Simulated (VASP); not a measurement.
# Mo (Im-3m) in VASP: settings compared, part 2 of 2

VASP 6.6.1. Earlier steps stand in the parts before.

## Step 3: Relaxation of cell and atoms, PBE+D4

The input, INCAR:

```
ALGO = Normal ; EDIFF = 1E-7
EDIFFG = -0.01 ; ENCUT = 500
GGA = PE ; GGA_COMPAT = F
IBRION = 2 ; ISIF = 3
ISMEAR = 1 ; IVDW = 13
LASPH = T ; LCHARG = F
LREAL = F ; LWAVE = F
NELM = 120 ; NELMIN = 4
NSW = 80 ; PREC = Accurate
SIGMA = 0.1
```

The input, KPOINTS:

```
k-points
0
Gamma
  15 15 15
```

The input, POSCAR:

```
Mo
1.0
   -1.5734150000      1.5734150000      1.5734150000
    1.5734150000     -1.5734150000      1.5734150000
    1.5734150000      1.5734150000     -1.5734150000
Mo
1
Direct
    0.0000000000      0.0000000000      0.0000000000
```

Potentials or basis: VASP PAW PBE potentials, release 64 (Mo_sv).

Command:

```console
cat potpaw_PBE.64/Mo_sv/POTCAR > POTCAR
mpirun -np 1 vasp_std > vasp.out
```

OUTCAR:

```text
EDIFF = 1E-7
   EDIFFG = -0.01
   ENCUT = 500
   GGA = PE
   IBRION = 2
   ISIF = 3
   ISMEAR = 1
   IVDW = 13
   LASPH = T
   LREAL = F
   NELM = 120
   NELMIN = 4
   NSW = 80
   PREC = Accurate

 ion  position               nearest neighbor table
   1  0.000  0.000  0.000-

  LATTYP: Found a body centered cubic cell.
 ALAT       =     3.1468300000

  Lattice vectors:

 A1 = (  -1.5734150000,   1.5734150000,   1.5734150000)
 A2 = (   1.5734150000,  -1.5734150000,   1.5734150000)
 A3 = (   1.5734150000,   1.5734150000,  -1.5734150000)

Analysis of symmetry for initial positions (statically):
=====================================================================
 Subroutine PRICEL returns:
 Original cell was already a primitive cell.

 Routine SETGRP: Setting up the symmetry group for a
 body centered cubic supercell.

 Subroutine GETGRP returns: Found 48 space group operations
 (whereof 48 operations were pure point group operations)
 out of a pool of 48 trial point group operations.

The static configuration has the point symmetry O_h .

Analysis of symmetry for dynamics (positions and initial velocities):
=====================================================================
 Subroutine PRICEL returns:
 Original cell was already a primitive cell.

 Routine SETGRP: Setting up the symmetry group for a
 body centered cubic supercell.

 Subroutine GETGRP returns: Found 48 space group operations
 (whereof 48 operations were pure point group operations)
 out of a pool of 48 trial point group operations.

The dynamic configuration has the point symmetry O_h .

 Subroutine INISYM returns: Found 48 space group operations
 (whereof 48 operations are pure point group operations),
 and found     1 'primitive' translations

----------------------------------------------------------------------------------------

                                     Primitive cell

  volume of cell :      15.5808

  direct lattice vectors                    reciprocal lattice vectors
    -1.573415000  1.573415000  1.573415000     0.000000000  0.317780115  0.317780115
[... 100 lines left out ...]
   EFERMI_NEDOS =   21; number of points for ismear=-14 and -15
   IALGO  =     38    algorithm
   IMIX   =      4    mixing-type and parameters
     AMIX     =   0.40;   BMIX     =  1.00
     AMIX_MAG =   1.60;   BMIX_MAG =  1.00
  volume/ion in A,a.u.               =      15.58       105.14
  Fermi-wavevector in a.u.,A,eV,Ry     =   1.579747  2.985289 33.954710  2.495601
  Thomas-Fermi vector in A             =   2.680079
   LORBIT       =      0    0 simple, 1 ext, 2 COOP (PROOUT), +10 PAW based schemes
   GGA     = PE    functional components
   LHFCALC =     F    Hartree Fock is set to
   AEXX    =    0.0000 exact exchange contribution
   IVDW    =    13    specifies the selected vdW correction
   LEPSILON=     F    determine dielectric tensor
   LRPA    =     F    only Hartree local field effects (RPA)
 conjugate gradient relaxation of ions
 non-spin polarized calculation
 Methfessel and Paxton  Order N= 1 SIGMA  =   0.10
  energy-cutoff  :      500.00
  volume of cell :       15.58
 maximum number of plane-waves:       409
   NGX =  9   NGY =  9   NGZ =  9

--------------------------------------- Ionic step        1  -------------------------------------------

 number of electron      14.0000001 magnetization

 Free energy of the ion-electron system (eV)
  ---------------------------------------------------
  ext. energy  EPLUGINS =         0.00000000
  ---------------------------------------------------
  free energy    TOTEN  =       -10.92913586 eV

  energy without entropy =      -10.92858456  energy(sigma->0) =      -10.92895209

------------------------ aborting loop because EDIFF is reached ----------------------------------------

  DFT-D4 for vdW energy calculation

  Edisp (eV):   -0.61097
[... 69 lines left out ...]
--------------------------------------- Ionic step        3  -------------------------------------------

 number of electron      14.0000000 magnetization

 Free energy of the ion-electron system (eV)
  ---------------------------------------------------
  ext. energy  EPLUGINS =         0.00000000
  ---------------------------------------------------
  free energy    TOTEN  =       -10.92626604 eV

  energy without entropy =      -10.92567854  energy(sigma->0) =      -10.92607021

 E-fermi :  12.6698     XC(G=0): -13.4427

 val. band max:       12.6398433777   @ k =  -0.2667   0.3333   0.1333
 cond. band min:      12.6928215977   @ k =   0.1333   0.0667   0.0000
 fundamental gap:      0.0529782200
 Fermi energy:        12.6698302626

 k-point     1 :       0.0000    0.0000    0.0000
  band No.  band energies     occupation
      1     -48.5551      2.00000
      2     -21.7998      2.00000
      3     -21.7998      2.00000
      4     -21.7998      2.00000
      5       5.4727      2.00000
      6      11.3511      2.00000
      7      11.3511      2.00000
      8      11.3511      2.00000
      9      14.4101     -0.00000
     10      14.4102     -0.00000
     11      27.5838      0.00000
[... 309 lines left out ...]
 k-point    24 :       0.4000    0.2000    0.0000
  band No.  band energies     occupation
      1     -48.2593      2.00000
      2     -23.0667      2.00000
      3     -22.4683      2.00000
      4     -21.9479      2.00000
      5       8.3666      2.00000
      6       9.6235      2.00000
      7      11.7698      2.00000
      8      14.3098     -0.00000
      9      15.4954      0.00000
     10      20.2986      0.00000
     11      23.5422      0.00000

 [... further k-points ...]

------------------------ aborting loop because EDIFF is reached ----------------------------------------

  DFT-D4 for vdW energy calculation

  Edisp (eV):   -0.61427
[... 24 lines left out ...]
  FREE ENERGIE OF THE ION-ELECTRON SYSTEM (eV)
  ---------------------------------------------------
  free  energy   TOTEN  =       -11.5405352363 eV

  energy  without entropy=      -11.5399477324  energy(sigma->0) =      -11.54033940

 reached required accuracy - stopping structural energy minimisation
```

OSZICAR:

```text
N       E                     dE             d eps       ncg     rms          rms(c)
DAV:   1     0.901334425262E+02    0.90133E+02   -0.81814E+03  2659   0.128E+03
DAV:   2    -0.102713782552E+02   -0.10040E+03   -0.96972E+02  2820   0.340E+02
DAV:   3    -0.115791970213E+02   -0.13078E+01   -0.12996E+01  3090   0.393E+01
DAV:   4    -0.115824096181E+02   -0.32126E-02   -0.32097E-02  2900   0.230E+00
[... 22 lines left out ...]
DAV:   3    -0.109259834581E+02    0.27869E-02   -0.12013E-02  2882   0.137E+00    0.317E-01
DAV:   4    -0.109262654654E+02   -0.28201E-03   -0.23245E-04  2753   0.181E-01    0.963E-03
DAV:   5    -0.109262654223E+02    0.43095E-07   -0.75708E-06  2961   0.333E-02    0.301E-03
DAV:   6    -0.109262659915E+02   -0.56912E-06   -0.10347E-07  1892   0.494E-03    0.148E-03
DAV:   7    -0.109262660439E+02   -0.52474E-07   -0.19790E-08  1490   0.195E-03
   3 F= -.11540535E+02 E0= -.11540339E+02  d E =-.429666E-03
```

CONTCAR:

```text
Mo
   1.00000000000000
    -1.5704410993276035    1.5704410993276035    1.5704410993276035
     1.5704410993276035   -1.5704410993276035    1.5704410993276035
     1.5704410993276035    1.5704410993276035   -1.5704410993276035
  Mo
     1
Direct
     0.0000000000000000    0.0000000000000000    0.0000000000000000

  0.00000000E+00  0.00000000E+00  0.00000000E+00
```

It took 25 s on 1 thread of Intel Xeon 8259CL, shared host; peak memory 0.14 GiB.

What came out:

- Free energy: -11.5405 eV
- Relaxed volume: 15.49 Å³/atom
- Relaxed cell: a = 2.720 Å, b = 2.720 Å, c = 2.720 Å, α = 109.47°, β = 109.47°, γ = 109.47°
- Space group after relaxing (to 0.1 Å): Im-3m (No. 229)
- Energy gained by relaxing: 0.4 meV/atom
- Ionic steps: 3
- Pressure after relaxing: 0.0 GPa
- Band gap on the k mesh: zero (bands 7 and 8 overlap by 5.12 eV)
- Dispersion energy per atom: -0.614 eV

Step by step:
```
step  energy change (eV)  largest force (eV/Å)  pressure (GPa)  volume (Å³)
   1              0.0000                0.0000           -1.53        15.58
   2              0.0030                0.0000            4.54        15.25
   3             -0.0004                0.0000            0.01        15.49
```

Final structure:
```yaml
crystal:
  lattice:
    - [-1.57044, 1.57044, 1.57044]
    - [1.57044, -1.57044, 1.57044]
    - [1.57044, 1.57044, -1.57044]
  atoms:
    - { symbol: Mo, position: [0.00000, 0.00000, 0.00000] }
```

The gap in the log of VASP goes by the Fermi energy; the results here count the filled bands.